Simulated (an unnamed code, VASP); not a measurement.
# Two plane-wave programs on Sc3Al

```
Sc Al
1.0
     2.32408    1.34181    4.21560
    -2.32408    1.34181    4.21560
     0.00000   -2.68362    4.21560
Sc Al
3 1
Direct
  0.50000 0.50000 0.50000
  0.78720 0.78720 0.78720
  0.21280 0.21280 0.21280
  0.00000 0.00000 0.00000
```

Alike in both runs: task single point; functional PBE; k mesh 6 × 6 × 6; occupations gaussian, width 0.1 eV; no spin polarisation.

|  | VASP | unnamed code |
| --- | --- | --- |
| version | VASP 6.6.1 | unnamed code |
| potentials or method | VASP PAW PBE potentials, release 64 (Sc_sv, Al), cutoff 520 eV | scalar-relativistic, plane waves, PAW |
| valence electrons in the cell | 36 | 36 |

|  | VASP | unnamed code | unnamed code less VASP |
| --- | --- | --- | --- |
| gap on the k mesh at the Fermi level (eV) | none | none | - |
| pressure (GPa) | 12.9 | 12.8 | -0.13 |
| traceless stress, the component that is largest in VASP (GPa) | -6.24 | -6.19 | +0.052 |
| rms of the force components (eV/Å) | 1.078 | 1.074 | -0.0046 |

Atom by atom the forces differ by 0.005 eV/Å (rms over components). A gap of «none» marks a metal or a gap that the smearing closes. With one functional, cell and mesh, what is left measures potentials, basis and numerics.

Time and hardware:

|  | VASP | unnamed code |
| --- | --- | --- |
| wall time | not given | 3.7 s |
| run on | 1 core | 1 thread |
| processor | AMD EPYC 7R43 (Zen 3) | Intel Xeon Platinum 8259CL (Skylake/Cascade Lake) |
| launch command | `mpirun -np 1 vasp_std > vasp.out` | `dft run input.yaml --threads 1 --pin off --max-ram 2560MiB --backend cpu --events-out ev --progress --plain --runs-dir out` |

Each time is that of a single run on a host shared with other jobs, which can slow it. A time includes anything else that the run computed. The unnamed code was a development build. These times show the scale of the cost.
